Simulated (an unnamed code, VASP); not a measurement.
LiF: VASP beside the unnamed code

```xyz
2
Lattice="0.0000 2.0140 2.0341 2.0140 0.0000 2.0341 2.0140 2.0140 0.0000" Properties=species:S:1:pos:R:3 pbc="T T T"
Li    0.0000    0.0000    0.0000
F     2.0140    2.0140    2.0341
```

Change from the starting cell: zz strain of +1 %, crystal datasets.

Alike in both runs: task electric field gradients; functional LDA; k mesh 10 × 10 × 10; occupations fermi-dirac, width 0.03 eV; no spin polarisation.

```csv
,VASP,unnamed code
version,VASP 6.6.1,unnamed code
potentials or method,"VASP PAW LDA potentials, release 64 (Li_sv, F), cutoff 650 eV","all-electron PAW with datasets made for the crystal, scalar-relativistic"
```

VASP gave:

- gap on the k mesh at the Fermi level (eV): 8.73
- pressure (GPa): -7.8
- traceless stress, the component that is largest in VASP (GPa): -0.36
- size of Vzz on the site where it differs most (V/Å²): 0.1

Question: What did the unnamed code give for the same quantities?

Answer: gap on the k mesh at the Fermi level (eV): 8.72; pressure (GPa): -6.9; traceless stress, the component that is largest in VASP (GPa): -0.36; size of Vzz on the site where it differs most (V/Å²): 0.1.

LDA's correlation is that of Perdew and Zunger in VASP and of Perdew and Wang (1992) in the unnamed code. The unnamed code ran all-electron here, and VASP with PAW potentials.

How long it took:

|  | VASP | unnamed code |
| --- | --- | --- |
| wall time | not given | 4.2 s |
| run on | 1 core | 1 thread |
| processor | Intel Xeon 8259CL | Arm Neoverse V2 |
| launch command | `mpirun -np 1 vasp_std > vasp.out` | `dft run input.yaml --threads 1 --pin off --max-ram 3072MiB --backend cpu --events-out ev --progress --plain --runs-dir out` |

Each time is that of a single run on a host shared with other jobs, which can slow it. A run may also have computed things that aren't shown. The unnamed code was a development build.
